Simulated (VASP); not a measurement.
# NbSi (P4/mmm) in VASP: a series of runs, part 2 of 2

VASP 6.6.1. The steps go on from the part before.

**3. Relaxation of cell and atoms, PBE**

This run uses another cell than the first one, of 15.59 Å³/atom, 0.997 times its volume.

Contents of INCAR:

```
SYSTEM = NbSi
PREC     = Accurate       ! precision mode
ENCUT    = 600            ! plane-wave cutoff, eV
EDIFF    = 1E-7           ! SCF threshold, eV
ISMEAR   = 0              ! smearing method
SIGMA    = 0.1            ! smearing width, eV
LREAL    = .FALSE.        ! projectors in reciprocal space
LASPH    = .TRUE.         ! aspherical terms in the spheres
NELM     = 100            ! most SCF steps
ALGO     = Normal         ! electronic algorithm
ISIF     = 3              ! what is computed and relaxed
LWAVE    = .FALSE.        ! write WAVECAR
LCHARG   = .FALSE.        ! write CHGCAR
GGA      = PE             ! functional
IBRION   = 2              ! ionic algorithm
NSW      = 80             ! ionic steps
EDIFFG   = -0.01          ! ionic threshold
```

Contents of KPOINTS:

```
Automatic mesh
0
G
  14 14 12
  0 0 0
```

Contents of POSCAR:

```
NbSi
1.0
    2.9069309142      0.0000000000      0.0000000000
    0.0000000000      2.9069309142      0.0000000000
    0.0000000000      0.0000000000      3.6908459994
Nb Si
1 1
Direct
    0.5000000000      0.5000000000      0.5000000000
    0.0000000000      0.0000000000      0.0000000000
```

Potentials or basis: VASP PAW PBE potentials, release 64 (Nb_sv, Si).

Run with:

```
$ cat potpaw_PBE.64/Nb_sv/POTCAR potpaw_PBE.64/Si/POTCAR > POTCAR
$ mpirun -np 1 vasp_std > vasp.out
```

OUTCAR:

```text
SYSTEM = NbSi
   PREC = Accurate
   ENCUT = 600
   EDIFF = 1E-7
   ISMEAR = 0
   LREAL = .FALSE.
   LASPH = .TRUE.
   NELM = 100
   ISIF = 3
   GGA = PE
   IBRION = 2
   NSW = 80
   EDIFFG = -0.01

 ion  position               nearest neighbor table
   1  0.500  0.500  0.500-   2 2.76   2 2.76   2 2.76   2 2.76   2 2.76   2 2.76   2 2.76   2 2.76

   2  0.000  0.000  0.000-   1 2.76   1 2.76   1 2.76   1 2.76   1 2.76   1 2.76   1 2.76   1 2.76

  LATTYP: Found a simple tetragonal cell.
 ALAT       =     2.9069309142
 C/A-ratio  =     1.2696710408

  Lattice vectors:

 A1 = (   2.9069309142,   0.0000000000,   0.0000000000)
 A2 = (   0.0000000000,   2.9069309142,   0.0000000000)
 A3 = (   0.0000000000,   0.0000000000,   3.6908459994)

Analysis of symmetry for initial positions (statically):
=====================================================================
 Subroutine PRICEL returns:
 Original cell was already a primitive cell.

 Routine SETGRP: Setting up the symmetry group for a
 simple tetragonal supercell.

 Subroutine GETGRP returns: Found 16 space group operations
 (whereof 16 operations were pure point group operations)
 out of a pool of 16 trial point group operations.

The static configuration has the point symmetry D_4h.

Analysis of symmetry for dynamics (positions and initial velocities):
=====================================================================
 Subroutine PRICEL returns:
 Original cell was already a primitive cell.

 Routine SETGRP: Setting up the symmetry group for a
 simple tetragonal supercell.

 Subroutine GETGRP returns: Found 16 space group operations
 (whereof 16 operations were pure point group operations)
 out of a pool of 16 trial point group operations.

The dynamic configuration has the point symmetry D_4h.
[... 136 lines left out ...]
 NGX is ok and might be reduce to    24
   NGX = 11   NGY = 11   NGZ = 15

--------------------------------------- Ionic step        1  -------------------------------------------

 number of electron      16.9999998 magnetization

 Free energy of the ion-electron system (eV)
  ---------------------------------------------------
  ext. energy  EPLUGINS =         0.00000000
  ---------------------------------------------------
  free energy    TOTEN  =       -16.07530900 eV

  energy without entropy =      -16.06625099  energy(sigma->0) =      -16.07078000

------------------------ aborting loop because EDIFF is reached ----------------------------------------

  FORCE on cell =-STRESS in cart. coord.  units (eV):
  Direction    XX          YY          ZZ          XY          YZ          ZX
  --------------------------------------------------------------------------------------
  -------------------------------------------------------------------------------------
  Total        0.0342166      0.0342166     -0.1499443      0.0000000      0.0000000      0.0000000
  in kB        1.7577283      1.7577283     -7.7027388      0.0000000      0.0000000      0.0000000
  external PRESSURE =      -1.3957608 kB  Pullay stress =       0.0000000 kB
[... 275 lines left out ...]
--------------------------------------- Ionic step        9  -------------------------------------------

 number of electron      16.9999999 magnetization

 Free energy of the ion-electron system (eV)
  ---------------------------------------------------
  ext. energy  EPLUGINS =         0.00000000
  ---------------------------------------------------
  free energy    TOTEN  =       -16.07672613 eV

  energy without entropy =      -16.06716136  energy(sigma->0) =      -16.07194375

 E-fermi :  11.6512     XC(G=0): -12.0973

 val. band max:       11.6488497700   @ k =   0.2143   0.2143   0.0833
 cond. band min:      11.6624764273   @ k =   0.4286   0.0000   0.0000
 fundamental gap:      0.0136266573
 Fermi energy:        11.6511911232

 k-point     1 :       0.0000    0.0000    0.0000
  band No.  band energies     occupation
      1     -43.3976      2.00000
      2     -19.5230      2.00000
      3     -19.0875      2.00000
      4     -19.0875      2.00000
      5       0.0353      2.00000
      6       8.2097      2.00000
      7       8.6764      2.00000
      8      11.0153      2.00000
      9      13.3019      0.00000
     10      13.3019      0.00000
     11      14.8308      0.00000
     12      15.4649      0.00000
[... 331 lines left out ...]
 k-point    24 :       0.3571    0.2143    0.0000
  band No.  band energies     occupation
      1     -43.3001      2.00000
      2     -19.6925      2.00000
      3     -19.4104      2.00000
      4     -19.3291      2.00000
      5       2.9250      2.00000
      6       7.2226      2.00000
      7       9.0037      2.00000
      8       9.5412      2.00000
      9      11.3451      1.99999
     10      11.7324      0.25059
     11      14.8219      0.00000
     12      15.7620      0.00000

 [... further k-points ...]

------------------------ aborting loop because EDIFF is reached ----------------------------------------

  FORCE on cell =-STRESS in cart. coord.  units (eV):
  Direction    XX          YY          ZZ          XY          YZ          ZX
  --------------------------------------------------------------------------------------
  -------------------------------------------------------------------------------------
  Total       -0.0048261     -0.0048261     -0.0081137      0.0000000      0.0000000      0.0000000
  in kB       -0.2476434     -0.2476434     -0.4163408      0.0000000      0.0000000      0.0000000
  external PRESSURE =      -0.3038759 kB  Pullay stress =       0.0000000 kB
[... 17 lines left out ...]
  FREE ENERGIE OF THE ION-ELECTRON SYSTEM (eV)
  ---------------------------------------------------
  free  energy   TOTEN  =       -16.0767261308 eV

  energy  without entropy=      -16.0671613604  energy(sigma->0) =      -16.07194375

 reached required accuracy - stopping structural energy minimisation
```

OSZICAR:

```text
N       E                     dE             d eps       ncg     rms          rms(c)
DAV:   1     0.149334771884E+03    0.14933E+03   -0.96936E+03  6096   0.147E+03
DAV:   2    -0.556243173755E+01   -0.15490E+03   -0.14925E+03  6796   0.490E+02
[... 88 lines left out ...]
DAV:   1    -0.160768633631E+02   -0.14899E-03   -0.66120E-03  6548   0.100E+00    0.698E-02
DAV:   2    -0.160767446659E+02    0.11870E-03   -0.36218E-04  7692   0.239E-01    0.303E-02
DAV:   3    -0.160767258811E+02    0.18785E-04   -0.55408E-05  9840   0.773E-02    0.965E-03
DAV:   4    -0.160767254962E+02    0.38494E-06   -0.70860E-06  8384   0.222E-02    0.329E-03
DAV:   5    -0.160767257247E+02   -0.22857E-06   -0.19033E-06 10616   0.135E-02    0.307E-03
DAV:   6    -0.160767260511E+02   -0.32635E-06   -0.12297E-07  4984   0.354E-03    0.170E-03
DAV:   7    -0.160767261308E+02   -0.79713E-07   -0.11748E-07  4084   0.422E-03
   9 F= -.16076726E+02 E0= -.16071944E+02  d E =-.423750E-04
```

It took 6.1 min on 1 thread of Intel Xeon 6975P-C, shared host; peak memory 0.26 GiB.

What came out:

- Free energy: -16.0767 eV
- Relaxed volume: 15.61 Å³/atom
- Relaxed cell: a = 2.932 Å, b = 2.932 Å, c = 3.631 Å, α = 90.00°, β = 90.00°, γ = 90.00°
- Space group after relaxing (to 0.05 Å): P4/mmm (No. 123)
- Energy gained by relaxing: 0.7 meV/atom
- Ionic steps: 9
- Pressure after relaxing: 0.0 GPa

Step by step:
| step | energy change (eV) | largest force (eV/Å) | pressure (GPa) | volume (Å³) |
| --- | --- | --- | --- | --- |
| 1 | 0.0000 | 0.0000 | -0.14 | 31.19 |
| 2 | -0.0005 | 0.0000 | 0.25 | 31.13 |
| 3 | -0.0006 | 0.0000 | 0.64 | 31.07 |
| 4 | -0.0009 | 0.0000 | 0.51 | 31.09 |
| 5 | -0.0013 | 0.0000 | 0.12 | 31.18 |
| 6 | -0.0012 | 0.0000 | -0.64 | 31.34 |
| 7 | -0.0014 | 0.0000 | -0.19 | 31.25 |
| 8 | -0.0014 | 0.0000 | -0.10 | 31.23 |
| 9 | -0.0014 | 0.0000 | -0.03 | 31.22 |

Final structure:
```cif
data_structure
_symmetry_space_group_name_H-M 'P 1'
_symmetry_Int_Tables_number 1
_cell_length_a 2.9325
_cell_length_b 2.9325
_cell_length_c 3.6308
_cell_angle_alpha 90.000
_cell_angle_beta 90.000
_cell_angle_gamma 90.000
_cell_volume 31.22
loop_
_atom_site_label
_atom_site_type_symbol
_atom_site_fract_x
_atom_site_fract_y
_atom_site_fract_z
_atom_site_occupancy
Nb1 Nb 0.50000 0.50000 0.50000 1
Si1 Si 0.00000 0.00000 0.00000 1
```
